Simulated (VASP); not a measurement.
# SnO in VASP: single point with PBE+D3(BJ)

Aim: the single point of SnO with PBE+D3(BJ).

Everything below comes from runs of VASP 6.6.1. Logs are shortened: lines on timing, memory, paths and dates and some standing lists are left out, and cuts for length are marked.

## (1) The cell of the first run

The cell holds a slab with vacuum, 8 atoms: a = 3.820 Å, b = 3.820 Å, c = 22.226 Å, α = 90.00°, β = 90.00°, γ = 90.00°.

## (2) Single point, PBE+D3(BJ)

INCAR reads:

```
  ALGO = Normal
  DIPOL = 0.5 0.5 0.408
  EDIFF = 1E-6
  ENCUT = 1000
  GGA = PE
  GGA_COMPAT = F
  IDIPOL = 3
  ISIF = 2
  ISMEAR = 0
  IVDW = 12
  LASPH = T
  LCHARG = F
  LDIPOL = T
  LREAL = F
  LWAVE = F
  NBANDS = 50
  NELM = 120
  NELMDL = -8
  PREC = Accurate
  SIGMA = 0.05
```

KPOINTS reads:

```
k-points
0
Gamma
  7 7 1
```

POSCAR reads:

```
SnO
1.0
    3.8201527101      0.0002954416      0.0000000000
   -0.0003145269      3.8201527086      0.0000000000
    0.0000000000      0.0000000000     22.2260751773
Sn O
4 4
Direct
    0.9999452874      0.9999452874      0.2024648960
    0.4999452874      0.4999452874      0.3087831537
    0.4999452874      0.4999452874      0.5067488299
    0.9999452874      0.9999452874      0.6130670876
    0.9999461031      0.4999461031      0.2556240249
    0.4999461031      0.9999461031      0.2556240249
    0.4999444717      0.9999444717      0.5599079587
    0.9999444717      0.4999444717      0.5599079587
```

Potentials or basis: VASP PAW PBE potentials, release 64 (Sn_d, O_h).

On the command line:

```sh
$ cat potpaw_PBE.64/Sn_d/POTCAR potpaw_PBE.64/O_h/POTCAR > POTCAR
$ mpirun -np 1 vasp_std > vasp.out
```

OUTCAR:

```text
EDIFF = 1E-6
   ENCUT = 1000
   GGA = PE
   ISIF = 2
   ISMEAR = 0
   IVDW = 12
   LASPH = T
   LREAL = F
   NELM = 120
   NELMDL = -8
   PREC = Accurate
 IVDW          = 12

 ion  position               nearest neighbor table
   1  1.000  1.000  0.202-   6 2.25   5 2.25   6 2.25   5 2.25   2 3.59   2 3.59   2 3.59   2 3.59

   2  0.500  0.500  0.309-   5 2.25   6 2.25   5 2.25   6 2.25   1 3.59   1 3.59   1 3.59   1 3.59

   3  0.500  0.500  0.507-   8 2.25   7 2.25   8 2.25   7 2.25   4 3.59   4 3.59   4 3.59   4 3.59

   4  1.000  1.000  0.613-   7 2.25   8 2.25   7 2.25   8 2.25   3 3.59   3 3.59   3 3.59   3 3.59

   5  1.000  0.500  0.256-   2 2.25   1 2.25   2 2.25   1 2.25
   6  0.500  1.000  0.256-   2 2.25   1 2.25   2 2.25   1 2.25
   7  0.500  1.000  0.560-   3 2.25   4 2.25   3 2.25   4 2.25
   8  1.000  0.500  0.560-   3 2.25   4 2.25   3 2.25   4 2.25

  LATTYP: Found a simple tetragonal cell.
 ALAT       =     3.8201527215
 C/A-ratio  =     5.8181116823

  Lattice vectors:

 A1 = (   3.8201527101,   0.0002954416,   0.0000000000)
 A2 = (  -0.0003145269,   3.8201527086,   0.0000000000)
 A3 = (   0.0000000000,   0.0000000000,  22.2260751773)

Analysis of symmetry for initial positions (statically):
=====================================================================
 Subroutine PRICEL returns:
 Original cell was already a primitive cell.

 Routine SETGRP: Setting up the symmetry group for a
 simple tetragonal supercell.

 Subroutine GETGRP returns: Found 16 space group operations
 (whereof  2 operations were pure point group operations)
 out of a pool of 16 trial point group operations.

The static configuration has the point symmetry C_1h.
 The point group associated with its full space group is D_4h.

Analysis of symmetry for dynamics (positions and initial velocities):
=====================================================================
 Subroutine PRICEL returns:
 Original cell was already a primitive cell.

 Routine SETGRP: Setting up the symmetry group for a
 simple tetragonal supercell.

 Subroutine GETGRP returns: Found 16 space group operations
 (whereof  2 operations were pure point group operations)
 out of a pool of 16 trial point group operations.

The dynamic configuration has the point symmetry C_1h.
 The point group associated with its full space group is D_4h.

 Subroutine INISYM returns: Found 16 space group operations
 (whereof  2 operations are pure point group operations),
 and found     1 'primitive' translations

----------------------------------------------------------------------------------------

                                     Primitive cell

  volume of cell :     324.3577

  direct lattice vectors                    reciprocal lattice vectors
     3.820152710  0.000295442  0.000000000     0.261769638  0.000021552  0.000000000
    -0.000314527  3.820152709  0.000000000    -0.000020245  0.261769639  0.000000000
     0.000000000  0.000000000 22.226075177     0.000000000  0.000000000  0.044992199

  length of vectors
     3.820152722  3.820152722 22.226075177     0.261769639  0.261769639  0.044992199

  position of ions in fractional coordinates (direct lattice)
     0.999945287  0.999945287  0.202464896
     0.499945287  0.499945287  0.308783154
     0.499945287  0.499945287  0.506748830
     0.999945287  0.999945287  0.613067088
     0.999946103  0.499946103  0.255624025
     0.499946103  0.999946103  0.255624025
     0.499944472  0.999944472  0.559907959
     0.999944472  0.499944472  0.559907959

  ion indices of the primitive-cell ions
   primitive index   ion index
                 1           1
                 2           2
                 3           3
                 4           4
                 5           5
                 6           6
                 7           7
                 8           8

----------------------------------------------------------------------------------------

 KPOINTS: k-points

Automatic generation of k-mesh.
 Grid dimensions read from file:
 generate k-points for:    7    7    1

 Generating k-lattice:

  Cartesian coordinates                     Fractional coordinates (reciprocal lattice)
     0.037395663  0.000003079  0.000000000     0.142857143  0.000000000  0.000000000
    -0.000002892  0.037395663  0.000000000     0.000000000  0.142857143  0.000000000
     0.000000000  0.000000000  0.044992199     0.000000000  0.000000000  1.000000000

  Length of vectors
     0.037395663  0.037395663  0.044992199

  Shift w.r.t. Gamma in fractional coordinates (k-lattice)
     0.000000000  0.000000000  0.000000000

 Subroutine IBZKPT returns following result:
 ===========================================

 Found     10 irreducible k-points:

 Following reciprocal coordinates:
            Coordinates               Weight
  0.000000  0.000000  0.000000      1.000000
  0.142857  0.000000  0.000000      4.000000
  0.285714  0.000000  0.000000      4.000000
  0.428571  0.000000  0.000000      4.000000
  0.142857  0.142857  0.000000      4.000000
  0.285714  0.142857  0.000000      8.000000
  0.428571  0.142857  0.000000      8.000000
  0.285714  0.285714  0.000000      4.000000
  0.428571  0.285714  0.000000      8.000000
  0.428571  0.428571  0.000000      4.000000
   k-points           NKPTS =     10   k-points in BZ     NKDIM =     10   number of bands    NBANDS=     50
   number of dos      NEDOS =    301   number of ions     NIONS =      8
   total plane-waves  NPLWV = 384000
   dimension x,y,z NGX =    40 NGY =   40 NGZ =  240
   dimension x,y,z NGXF=    80 NGYF=   80 NGZF=  480
   ions per type =               4   4
   NGX,Y,Z   is equivalent  to a cutoff of  17.41, 17.41, 17.95 a.u.
   NGXF,Y,Z  is equivalent  to a cutoff of  34.81, 34.81, 35.90 a.u.
 SYSTEM =  unknown system
   PREC   = accura    normal or accurate (medium, high low for compatibility)
   ISTART =      0    job   : 0-new  1-cont  2-samecut
   ICHARG =      2    charge: 1-file 2-atom 10-const
   ISPIN  =      1    spin polarized calculation?
   LNONCOLLINEAR =      F non collinear calculations
   LSORBIT =      F    spin-orbit coupling
   LASPH  =      T    aspherical Exc in radial PAW
   ENCUT  = 1000.0 eV  73.50 Ry    8.57 a.u.   9.85  9.85 57.31*2*pi/ulx,y,z
   NELM   =    120;   NELMIN=  2; NELMDL= -8     # of ELM steps
   EDIFF  = 0.1E-05   stopping-criterion for ELM
   LREAL  =      F    real-space projection
   EDIFFG = 0.1E-04   stopping-criterion for IOM
   NSW    =      0    number of steps for IOM
   IBRION =     -1    ionic relax: 0-MD 1-quasi-New 2-CG
   NFREE  =      0    steps in history (QN), initial steepest desc. (CG)
   ISIF   =      2    stress and relaxation
   ISYM   =      2    0-nonsym 1-usesym 2-fastsym
   POTIM  = 0.5000    time-step for ionic-motion
   TEBEG  =    0.0;   TEEND  =   0.0 temperature during run
   PSTRESS=    0.0 pullay stress
   NELECT =      80.0000    total number of electrons
   NUPDOWN=      -1.0000    fix difference up-down
   EMIN   =  10.00;   EMAX   =-10.00  energy-range for DOS
   EFERMI =   0.00;   METHOD = LEGACY
   ISMEAR =     0;   SIGMA  =   0.05  broadening in eV -4-tet -1-fermi 0-gaus
   EFERMI_NEDOS =   21; number of points for ismear=-14 and -15
   IALGO  =     38    algorithm
   IMIX   =      4    mixing-type and parameters
     AMIX     =   0.40;   BMIX     =  1.00
     AMIX_MAG =   1.60;   BMIX_MAG =  1.00
  volume/ion in A,a.u.               =      40.54       273.61
  Fermi-wavevector in a.u.,A,eV,Ry     =   1.026668  1.940121 14.341186  1.054047
  Thomas-Fermi vector in A             =   2.160573
   LORBIT       =      0    0 simple, 1 ext, 2 COOP (PROOUT), +10 PAW based schemes
   GGA     = PE    functional components
   LHFCALC =     F    Hartree Fock is set to
   AEXX    =    0.0000 exact exchange contribution
   IVDW    =    12    specifies the selected vdW correction
   LEPSILON=     F    determine dielectric tensor
   LRPA    =     F    only Hartree local field effects (RPA)
 non-spin polarized calculation
 Gauss-broadening in eV      SIGMA  =   0.05
  energy-cutoff  :     1000.00
  volume of cell :      324.36
 maximum number of plane-waves:     23352
 NGX is ok and might be reduce to    40

 dipolmoment           0.000000      0.000000      0.000178 electrons x Angstroem

 number of electron      79.9999988 magnetization

 dipolmoment           0.000000      0.000000     -0.000004 electrons x Angstroem

 Free energy of the ion-electron system (eV)
  ---------------------------------------------------
  ext. energy  EPLUGINS =         0.00000000
  ---------------------------------------------------
  free energy    TOTEN  =       -45.16873439 eV

  energy without entropy =      -45.16873439  energy(sigma->0) =      -45.16873439

 E-fermi :   0.1469     XC(G=0):  -5.3338

 val. band max:       -0.1294121729   @ k =   0.1429   0.1429   0.0000
 cond. band min:       2.4239854410   @ k =   0.4286   0.0000   0.0000
 fundamental gap:      2.5533976139
 Fermi energy:         0.1468679442

 k-point     1 :       0.0000    0.0000    0.0000
  band No.  band energies     occupation
      1     -20.9468      2.00000
      2     -20.9468      2.00000
      3     -20.5863      2.00000
      4     -20.5862      2.00000
      5     -20.5490      2.00000
      6     -20.5489      2.00000
[... 42 lines left out ...]
     49       5.3170      0.00000
     50       5.3171      0.00000

 k-point     2 :       0.1429    0.0000    0.0000
  band No.  band energies     occupation
      1     -20.9379      2.00000
      2     -20.9378      2.00000
      3     -20.5870      2.00000
      4     -20.5869      2.00000
      5     -20.5507      2.00000
      6     -20.5503      2.00000
[... 416 lines left out ...]
 k-point    10 :       0.4286    0.4286    0.0000
  band No.  band energies     occupation
      1     -20.8880      2.00000
      2     -20.8876      2.00000
      3     -20.8741      2.00000
      4     -20.8737      2.00000
      5     -20.5532      2.00000
      6     -20.5530      2.00000
[... 42 lines left out ...]
     49       6.0764      0.00000
     50       6.1024      0.00000

------------------------ aborting loop because EDIFF is reached ----------------------------------------

 vacuum level on the upper side and lower side of the slab       (xc-potential included)        -0.160        -0.159

 Edisp (eV)   -1.22112

 E8    (eV) :    -0.5395

  FORCE on cell =-STRESS in cart. coord.  units (eV):
  Direction    XX          YY          ZZ          XY          YZ          ZX
  --------------------------------------------------------------------------------------
  -------------------------------------------------------------------------------------
  Total       0.28473     0.28473     0.43305    -0.00000    -0.00000    -0.00000
  in kB       1.40646     1.40646     2.13908    -0.00001    -0.00000    -0.00000
  external pressure =        1.65 kB  Pullay stress =        0.00 kB

 VOLUME and BASIS-vectors are now :
 -----------------------------------------------------------------------------
  energy-cutoff  :     1000.00
  volume of cell :      324.36
      direct lattice vectors                 reciprocal lattice vectors
     3.820152710  0.000295442  0.000000000     0.261769638  0.000021552  0.000000000
    -0.000314527  3.820152709  0.000000000    -0.000020245  0.261769639  0.000000000
     0.000000000  0.000000000 22.226075177     0.000000000  0.000000000  0.044992199

 POSITION                                       TOTAL-FORCE (eV/Angst)
 -----------------------------------------------------------------------------------
      3.81963      3.82024      4.50000         0.000000     -0.000000     -0.078739
      1.90971      1.91002      6.86304        -0.000000     -0.000000      0.065142
      1.90971      1.91002     11.26304         0.000000     -0.000000     -0.065142
      3.81963      3.82024     13.62608         0.000000     -0.000000      0.078739
      3.81979      1.91017      5.68152        -0.000000     -0.000000     -0.001199
      1.90956      3.82009      5.68152         0.000000      0.000000     -0.001199
      1.90955      3.82009     12.44456        -0.000000      0.000000      0.001199
      3.81978      1.91016     12.44456         0.000000      0.000000      0.001199
 -----------------------------------------------------------------------------------
    total drift:                                0.000005      0.000005     -0.000481

  FREE ENERGIE OF THE ION-ELECTRON SYSTEM (eV)
  ---------------------------------------------------
  free  energy   TOTEN  =       -46.3898558339 eV

  energy  without entropy=      -46.3898558339  energy(sigma->0) =      -46.38985583

 vacuum level on the upper side and lower side of the slab         4.907         4.909
```

Wall time 10 min (1 thread of Intel Xeon 6975P-C (Granite Rapids), shared host); peak memory 0.89 GiB.

What came out:

```yaml
Free_energy: -46.3899 eV
Largest_force: 0.079 eV/Å
Band_gap_on_the_k_mesh: 2.55 eV (least direct gap 2.59 eV)
Dispersion_energy_per_atom: -0.153 eV
```

Forces on the atoms (eV/Å):
```
Sn   0.000  0.000 -0.079
Sn   0.000  0.000  0.065
Sn   0.000  0.000 -0.065
Sn   0.000  0.000  0.079
O    0.000  0.000 -0.001
O    0.000  0.000 -0.001
O    0.000  0.000  0.001
O    0.000  0.000  0.001
```

Caveat: spin-orbit coupling is left out, which moves the levels of the heavy elements.
